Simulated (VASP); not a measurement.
# Si31C32 (a cell with a defect) in VASP: a series of runs

The runs below take Si31C32 (a cell with a defect) through single point, with PBEsol.

Program: VASP 6.6.1. These are calculated values, not measurements. Logs are shortened: lines on timing, memory, paths and dates and some standing lists are left out, and cuts for length are marked.

## (1) The cell of the first run

The cell holds a defect, 63 atoms: a = 8.714 Å, b = 8.714 Å, c = 8.714 Å, α = 90.00°, β = 90.00°, γ = 90.00°.

## (2) Single point, PBEsol, collinear spin

File INCAR:

```
SYSTEM = Si31C32
PREC = Accurate ; ENCUT = 520
EDIFF = 1E-6 ; ISMEAR = -1
SIGMA = 0.05 ; LREAL = Auto
LASPH = .True. ; NELM = 200
ALGO = Normal ; ISIF = 2
LWAVE = .False. ; LCHARG = .True.
ISPIN = 2 ; MAGMOM = 0 0 0 0 0 0 0 0 0 0 0 0 0 0 0 0 0 0 0 0 0 0 0 0 0 0 0 0 0 0 0 0 0 0 0 0 0 0 0.5 0 0.5 0 0 0 0 0 0 0 0 0.5 0 0 0 0 0 0 0 0 0 0.5 0 0 0
LORBIT = 11 ; GGA = PS
LELF = .True. ; LVHAR = .True.
ISYM = -1 ; NBANDS = 167
GGA_COMPAT = .False.
```

File KPOINTS:

```
explicit points
1
Reciprocal
  0.25000000   0.25000000   0.25000000 1
```

File POSCAR:

```
Si31C32
1.0
    8.7137060000      0.0000000000      0.0000000000
    0.0000000000      8.7137060000      0.0000000000
    0.0000000000      0.0000000000      8.7137060000
Si C
31 32
Direct
    0.0001370000      0.9997800000      0.0002420000
    0.9998570000      0.9994810000      0.5004780000
    0.9997790000      0.5009050000      0.0001810000
    0.9998930000      0.4997140000      0.5002440000
    0.5012920000      0.9994110000      0.0001990000
    0.5000720000      0.9994810000      0.5002260000
    0.5001300000      0.4997490000      0.0006480000
    0.2504460000      0.2500630000      0.0002700000
    0.2498040000      0.2494240000      0.4976040000
    0.2497440000      0.7495900000      0.0006680000
    0.2500350000      0.7497780000      0.5016270000
    0.7499670000      0.2493540000      0.0006610000
    0.7501320000      0.2496610000      0.5016140000
    0.7500260000      0.7496740000      0.9998970000
    0.7501780000      0.7498080000      0.4991530000
    0.2498260000      0.9992410000      0.2502990000
    0.2499380000      0.9999510000      0.7498270000
    0.2499000000      0.4987620000      0.2502870000
    0.2508650000      0.5035470000      0.7493800000
    0.7500230000      0.9999090000      0.2500870000
    0.7503750000      0.9989050000      0.7503780000
    0.7488330000      0.5017020000      0.2518670000
    0.7502970000      0.4984740000      0.7503130000
    0.9996400000      0.2494600000      0.2502710000
    0.0003370000      0.2495680000      0.7498440000
    0.0002750000      0.7496670000      0.2500840000
    0.9992660000      0.7500340000      0.7503800000
    0.4991180000      0.2495150000      0.2502790000
    0.5039100000      0.2504980000      0.7493820000
    0.5020810000      0.7484700000      0.2518450000
    0.4988230000      0.7499250000      0.7502830000
    0.1253380000      0.1249500000      0.1252500000
    0.1249180000      0.1245460000      0.6253730000
    0.1243910000      0.6248880000      0.1246660000
    0.1244380000      0.6256660000      0.6257380000
    0.6252580000      0.1240390000      0.1246500000
    0.6260200000      0.1240650000      0.6257200000
    0.6255650000      0.6251920000      0.1253860000
    0.6378120000      0.6374350000      0.6385320000
    0.3751710000      0.3748050000      0.1252140000
    0.3639680000      0.3635880000      0.6362220000
    0.3749970000      0.8751840000      0.1250990000
    0.3749910000      0.8754470000      0.6257060000
    0.8755510000      0.3745970000      0.1250890000
    0.8758210000      0.3746110000      0.6257070000
    0.8752570000      0.8749010000      0.1252490000
    0.8758590000      0.8754850000      0.6254710000
    0.3750660000      0.1240610000      0.3749860000
    0.3749350000      0.1246650000      0.8756200000
    0.3629000000      0.6355160000      0.3650410000
    0.3753180000      0.6255300000      0.8762060000
    0.8760500000      0.1239050000      0.3753060000
    0.8754050000      0.1248010000      0.8754110000
    0.8757800000      0.6253250000      0.3754110000
    0.8756480000      0.6250460000      0.8759560000
    0.1244460000      0.3746980000      0.3749690000
    0.1250660000      0.3745720000      0.8755940000
    0.1242910000      0.8756880000      0.3753040000
    0.1251950000      0.8750420000      0.8754180000
    0.6358970000      0.3625260000      0.3650020000
    0.6258740000      0.3749380000      0.8762210000
    0.6257230000      0.8753830000      0.3754060000
    0.6253970000      0.8752670000      0.8759210000
```

Potentials or basis: VASP PAW PBE potentials, release 64 (Si, C).

Run with:

```bash
cat potpaw_PBE.64/Si/POTCAR potpaw_PBE.64/C/POTCAR > POTCAR
mpirun -np 1 vasp_std > vasp.out
```

OUTCAR:

```text
SYSTEM = Si31C32
   PREC = Accurate
   ENCUT = 520
   EDIFF = 1E-6
   ISMEAR = -1
   LREAL = Auto
   LASPH = .True.
   NELM = 200
   ISIF = 2
   ISPIN = 2
   LORBIT = 11
   GGA = PS
   ISYM = -1

 ion  position               nearest neighbor table
   1  0.000  1.000  0.000-  53 1.88  59 1.88  46 1.89  32 1.89  27 3.08  21 3.08  24 3.08  12 3.08
                            16 3.08  10 3.08  26 3.08  20 3.08  25 3.08  17 3.08  14 3.08   8 3.08
   2  1.000  0.999  0.500-  47 1.88  58 1.88  52 1.88  33 1.89  27 3.08  15 3.08  21 3.08  17 3.08
                            25 3.08  11 3.08   9 3.08  13 3.08  16 3.08  24 3.08  26 3.08  20 3.08
   3  1.000  0.501  0.000-  55 1.87  34 1.88  44 1.89  57 1.89  14 3.07  10 3.07  26 3.07  27 3.07
                            23 3.08  18 3.08  12 3.09   8 3.09  24 3.09  25 3.09  19 3.09  22 3.10
   4  1.000  0.500  0.500-  54 1.88  45 1.88  56 1.89  35 1.89  22 3.08  23 3.08  25 3.08  15 3.08
                            13 3.08  18 3.08  26 3.08  19 3.08  11 3.08   9 3.08  24 3.08  27 3.08
   5  0.501  0.999  0.000-  63 1.87  36 1.88  42 1.89  49 1.89  14 3.07  12 3.07  20 3.07  21 3.07
                            31 3.08  28 3.08  10 3.09   8 3.09  16 3.09  17 3.09  29 3.09  30 3.10
   6  0.500  0.999  0.500-  62 1.88  43 1.88  48 1.89  37 1.89  30 3.08  31 3.08  17 3.08  11 3.08
                            15 3.08  28 3.08  20 3.08  16 3.08  29 3.08   9 3.08  13 3.08  21 3.08
   7  0.500  0.500  0.001-  40 1.88  61 1.89  51 1.89  38 1.89   8 3.08  14 3.08  28 3.08  18 3.08
                            30 3.08  22 3.08  10 3.08  12 3.08  23 3.08  31 3.08  29 3.08  19 3.08
   8  0.250  0.250  0.000-  40 1.88  49 1.88  57 1.88  32 1.89  28 3.07  18 3.07   7 3.08  25 3.08
                            17 3.08   1 3.08  24 3.09  16 3.09   5 3.09   3 3.09  29 3.11  19 3.11
   9  0.250  0.249  0.498-  41 1.85  48 1.88  56 1.88  33 1.90  28 3.06  18 3.06  16 3.07  24 3.07
[... 63 lines left out ...]
  50  0.363  0.636  0.365-  11 1.84  18 1.84  30 1.85
  51  0.375  0.626  0.876-  19 1.88  31 1.88  10 1.88   7 1.89
  52  0.876  0.124  0.375-   2 1.88  24 1.88  20 1.89  13 1.90
  53  0.875  0.125  0.875-   1 1.88  12 1.89  25 1.89  21 1.89
  54  0.876  0.625  0.375-  15 1.88  22 1.88  26 1.88   4 1.88
  55  0.876  0.625  0.876-   3 1.87  27 1.88  14 1.88  23 1.90
  56  0.124  0.375  0.375-   9 1.88  18 1.88  24 1.89   4 1.89
  57  0.125  0.375  0.876-   8 1.88  25 1.89   3 1.89  19 1.92
  58  0.124  0.876  0.375-   2 1.88  16 1.88  26 1.89  11 1.90
  59  0.125  0.875  0.875-   1 1.88  17 1.89  10 1.89  27 1.89
  60  0.636  0.363  0.365-  13 1.84  28 1.84  22 1.85
  61  0.626  0.375  0.876-  29 1.88  23 1.88  12 1.88   7 1.89
  62  0.626  0.875  0.375-  15 1.88  30 1.88  20 1.88   6 1.88
  63  0.625  0.875  0.876-   5 1.87  21 1.88  14 1.88  31 1.90

IMPORTANT INFORMATION: All symmetrisations will be switched off!
NOSYMM: (Re-)initialisation of all symmetry stuff for point group C_1.

----------------------------------------------------------------------------------------

                                     Primitive cell

  volume of cell :     661.6201

  direct lattice vectors                    reciprocal lattice vectors
     8.713706000  0.000000000  0.000000000     0.114761733  0.000000000  0.000000000
     0.000000000  8.713706000  0.000000000     0.000000000  0.114761733  0.000000000
     0.000000000  0.000000000  8.713706000     0.000000000  0.000000000  0.114761733

  length of vectors
     8.713706000  8.713706000  8.713706000     0.114761733  0.114761733  0.114761733

  position of ions in fractional coordinates (direct lattice)
     0.000137000  0.999780000  0.000242000
     0.999857000  0.999481000  0.500478000
     0.999779000  0.500905000  0.000181000
     0.999893000  0.499714000  0.500244000
     0.501292000  0.999411000  0.000199000
     0.500072000  0.999481000  0.500226000
[... 55 lines left out ...]
     0.625723000  0.875383000  0.375406000
     0.625397000  0.875267000  0.875921000

  ion indices of the primitive-cell ions
[... 51 lines left out ...]
  ---------------------------------------------------
  free energy    TOTEN  =      -495.48136992 eV

  energy without entropy =     -495.44450858  energy(sigma->0) =     -495.46293925

 E-fermi :   8.2788     XC(G=0): -11.3984

 val. band max:        8.1770698678   @ k =   0.2500   0.2500   0.2500
 cond. band min:       8.3829917166   @ k =   0.2500   0.2500   0.2500
 fundamental gap:      0.2059218488
 Fermi energy:         8.2788118038

 spin component 1

 k-point     1 :       0.2500    0.2500    0.2500
  band No.  band energies     occupation
      1      -7.3696      1.00000
      2      -6.6141      1.00000
      3      -6.6111      1.00000
      4      -6.4671      1.00000
      5      -5.8480      1.00000
      6      -5.8448      1.00000
[... 130 lines left out ...]
    137      12.0044      0.00000
    138      12.0802      0.00000
 Fermi energy:         8.2788118038

 spin component 2

 k-point     1 :       0.2500    0.2500    0.2500
  band No.  band energies     occupation
      1      -7.3433      1.00000
      2      -6.5980      1.00000
      3      -6.5847      1.00000
      4      -6.4246      1.00000
      5      -5.8324      1.00000
      6      -5.8176      1.00000
[... 130 lines left out ...]
    137      12.0221      0.00000
    138      12.0959      0.00000
 [bands above 138 left out]

------------------------ aborting loop because EDIFF is reached ----------------------------------------

  FORCE on cell =-STRESS in cart. coord.  units (eV):
  Direction    XX          YY          ZZ          XY          YZ          ZX
  --------------------------------------------------------------------------------------
  -------------------------------------------------------------------------------------
  Total        5.2023743      5.1974034      2.9571158     -3.7962299     -1.2916539     -1.2737878
  in kB       12.5980541     12.5860165      7.1609429     -9.1929391     -3.1278653     -3.0846007
  external PRESSURE =      10.7816712 kB  Pullay stress =       0.0000000 kB

 VOLUME and BASIS-vectors are now :
 -----------------------------------------------------------------------------
  energy-cutoff  :      520.00
  volume of cell :      661.62
      direct lattice vectors                 reciprocal lattice vectors
     8.713706000  0.000000000  0.000000000     0.114761733  0.000000000  0.000000000
     0.000000000  8.713706000  0.000000000     0.000000000  0.114761733  0.000000000
     0.000000000  0.000000000  8.713706000     0.000000000  0.000000000  0.114761733

 POSITION                                       TOTAL-FORCE (eV/Angst)
 -----------------------------------------------------------------------------------
      0.00119      8.71179      0.00211         0.003964      0.000347     -0.007132
      8.71246      8.70918      4.36102         0.004169      0.007297      0.060914
      8.71178      4.36474      0.00158         0.001017     -0.016657     -0.015918
      8.71277      4.35436      4.35898         0.009317     -0.013234      0.006225
      4.36811      8.70857      0.00173        -0.017867     -0.000348     -0.021235
      4.35748      8.70918      4.35882        -0.009246      0.015563      0.007721
[... 55 lines left out ...]
      5.45237      7.62783      3.27118         0.000472      0.004136     -0.010732
      5.44953      7.62682      7.63252        -0.002533     -0.002485      0.005345
 -----------------------------------------------------------------------------------
    total drift:                               -0.003154     -0.006479      0.003215

  FREE ENERGIE OF THE ION-ELECTRON SYSTEM (eV)
  ---------------------------------------------------
  free  energy   TOTEN  =      -495.4813699239 eV

  energy  without entropy=     -495.4445085751  energy(sigma->0) =     -495.46293925

 total charge

# of ion       s       p       d       tot
------------------------------------------
    1        0.709   0.976   0.000   1.684
    2        0.712   0.983   0.000   1.694
    3        0.712   0.978   0.000   1.690
    4        0.708   0.973   0.000   1.681
    5        0.712   0.978   0.000   1.690
    6        0.708   0.973   0.000   1.681
[... 55 lines left out ...]
   62        0.834   1.704   0.000   2.538
   63        0.835   1.701   0.000   2.536
--------------------------------------------------
tot         48.837  84.195   0.000 133.032

 magnetization (x)

# of ion       s       p       d       tot
------------------------------------------
    1       -0.000  -0.000   0.000  -0.000
    2        0.001   0.007   0.000   0.009
    3        0.002   0.006   0.000   0.008
    4       -0.000   0.000   0.000  -0.000
    5        0.002   0.006   0.000   0.008
    6       -0.000   0.000   0.000  -0.000
[... 55 lines left out ...]
   62        0.000   0.002   0.000   0.002
   63        0.004   0.021   0.000   0.025
--------------------------------------------------
tot          0.077   0.904   0.000   0.980
```

Run time: 8.2 min. Hardware: 1 thread of Intel Xeon Platinum 8488C (Sapphire Rapids), shared host; peak memory 0.97 GiB.

Results:

- Free energy: -495.4814 eV
- Pressure: 1.1 GPa
- Largest force: 0.073 eV/Å
- Net moment: 1.99 μB per cell
- Site moments: Si -0.00, +0.01, +0.00, -0.01 (each value once); C +0.00, -0.01, +0.02, +0.35, -0.04, -0.00, +0.24, +0.03 (each value once) μB
- Valence electrons inside the program's atomic spheres: Si 1.68, 1.69, 1.70 (each value once); C 2.53, 2.54, 2.46, 2.42, 2.52, 2.51, 2.45 (each value once)

Forces on the atoms (eV/Å):
```
Si   0.004  0.000 -0.007
Si   0.004  0.007  0.061
Si   0.001 -0.017 -0.016
Si   0.009 -0.013  0.006
Si  -0.018  0.000 -0.021
Si  -0.009  0.016  0.008
Si  -0.012 -0.007 -0.015
Si  -0.003 -0.001 -0.026
Si   0.029  0.030  0.060
Si   0.002  0.006 -0.004
Si   0.018 -0.015  0.065
Si   0.004  0.005 -0.004
Si  -0.011  0.019  0.066
Si   0.009  0.007 -0.010
Si  -0.006 -0.012  0.027
Si   0.016  0.011 -0.015
Si   0.000  0.020  0.011
Si  -0.004 -0.026  0.000
Si   0.034 -0.062 -0.018
Si  -0.005  0.001 -0.013
Si   0.008 -0.007  0.005
Si   0.007 -0.009  0.004
Si   0.001 -0.006 -0.004
Si   0.008  0.012 -0.009
Si   0.015 -0.001  0.006
Si  -0.002 -0.007 -0.012
Si  -0.004  0.005  0.009
Si  -0.025 -0.002  0.000
Si  -0.063  0.030 -0.017
Si  -0.012  0.002  0.009
Si  -0.001 -0.001  0.000
C    0.001  0.000  0.015
C   -0.017 -0.019 -0.013
C    0.008  0.010  0.013
C   -0.010  0.016 -0.005
C    0.012  0.005  0.018
C    0.015 -0.012 -0.005
C    0.001  0.002 -0.001
C    0.005  0.008 -0.028
C   -0.002 -0.004  0.003
C    0.000  0.008 -0.016
C   -0.015  0.000  0.005
C   -0.008  0.000 -0.002
C    0.002 -0.013  0.005
C    0.001 -0.005 -0.002
C    0.000 -0.003  0.007
C   -0.002  0.000 -0.006
C   -0.005 -0.009 -0.018
C    0.010 -0.011  0.012
C    0.050 -0.002 -0.026
C   -0.015  0.011  0.011
C   -0.010  0.009 -0.042
C   -0.004  0.006 -0.002
C    0.001  0.007 -0.011
C   -0.007 -0.002 -0.003
C   -0.011 -0.007 -0.014
C   -0.012  0.006  0.016
C    0.006 -0.014 -0.039
C    0.001 -0.006 -0.002
C   -0.005  0.045 -0.020
C    0.016 -0.013  0.010
C    0.000  0.004 -0.011
C   -0.003 -0.002  0.005
```

Caveat: the PAW data sets were made with another functional, which shifts forces and pressure a little.

(Continued in part 2 of 2.)
